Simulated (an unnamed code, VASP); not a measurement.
CdF2 in VASP and in the unnamed code

```xyz
3
Lattice="1.9247 1.1112 3.1448 -1.9247 1.1112 3.1448 0.0000 -2.2225 3.1448" Properties=species:S:1:pos:R:3 pbc="T T T"
Cd    0.0000    0.0000    0.0000
F     0.0000    0.0000    7.0759
F     0.0000    0.0000    2.3585
```

Alike in both runs: task single point; functional r2SCAN; k mesh 9 × 9 × 9; occupations gaussian, width 0.02 eV; no spin polarisation.

```csv
,VASP,unnamed code
version,VASP 6.6.1,unnamed code
potentials or method,"VASP PAW PBE potentials, release 64 (Cd, F)","scalar-relativistic, plane waves, PAW"
plane-wave cutoff (eV),520,500
valence electrons in the cell,26,34
```

VASP gave:

```
gap on the k mesh at the Fermi level (eV) : 3.66
least direct gap on the mesh (eV)         : 4.18
pressure (GPa)                            : -2.5
```

Which values does the unnamed code return?

gap on the k mesh at the Fermi level (eV): 3.71; least direct gap on the mesh (eV): 4.23; pressure (GPa): -3.3.

VASP's potentials were made for PBE, not for r2SCAN. VASP's potentials hold 26 valence electrons a cell and the unnamed code's 34, so a difference there can come from the potentials and not from the codes.

Run times:

- unnamed code: 38 s of wall time on 1 thread of an Arm Neoverse V2, started by `dft run input.yaml --threads 1 --pin off --max-ram 2048MiB --backend cpu --events-out ev --progress --plain --runs-dir out`.

Each run was timed once on a shared host, so it is rough. A run may also have computed things that aren't shown. The unnamed code was a development build.
